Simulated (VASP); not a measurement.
Input of a VASP 6.6.1 run:

File INCAR:

```
PREC = Accurate
ENCUT = 520
EDIFF = 1E-6
ISMEAR = 0
SIGMA = 0.1
LREAL = F
LASPH = T
NELM = 100
ALGO = Fast
ISIF = 2
LWAVE = F
LCHARG = F
GGA = PE
NBANDS = 20
```

The input KPOINTS:

```
Automatic mesh
0
Gamma
  12 12 4
```

Contents of POSCAR:

```
Be7Te
1.0
    3.8425908786      0.0000000000      0.0000000000
   -1.9212954393      3.3277813172      0.0000000000
    0.0000000000      0.0000000000      7.2215059989
Be Te
7 1
Direct
    0.3325726670      0.3340860925      0.2591947905
    0.3333333333      0.6666666667      0.5176845439
    0.0015134255      0.6674273330      0.2591947905
    0.6659139075      0.9984865745      0.2591947905
    0.9982739233      0.3329933214      0.0063909550
    0.6670066786      0.6652806018      0.0063909550
    0.3347193982      0.0017260767      0.0063909550
    0.0000000000      0.0000000000      0.6645582196
```

Potentials or basis: VASP PAW PBE potentials, release 64 (Be, Te).

Command:

```bash
$ cat potpaw_PBE.64/Be/POTCAR potpaw_PBE.64/Te/POTCAR > POTCAR
$ mpirun -np 1 vasp_std > vasp.out
```

Question: Predict the largest force.

Answer: 0.017 eV/Å.

Question: Predict the pressure.

Answer: 0.1 GPa.

Forces on the atoms (eV/Å):
```
Be   0.001 -0.001  0.007
Be   0.000  0.000 -0.017
Be  -0.001  0.000  0.007
Be   0.000  0.001  0.007
Be   0.000  0.001 -0.005
Be  -0.001 -0.001 -0.005
Be   0.001  0.000 -0.005
Te   0.000  0.000  0.013
```

Timing: the PBE single point behind this (8 atoms in its input) needed 2.1 min on one MPI rank of Intel Xeon Platinum 8488C (Sapphire Rapids). The host was shared, so the time is rough.
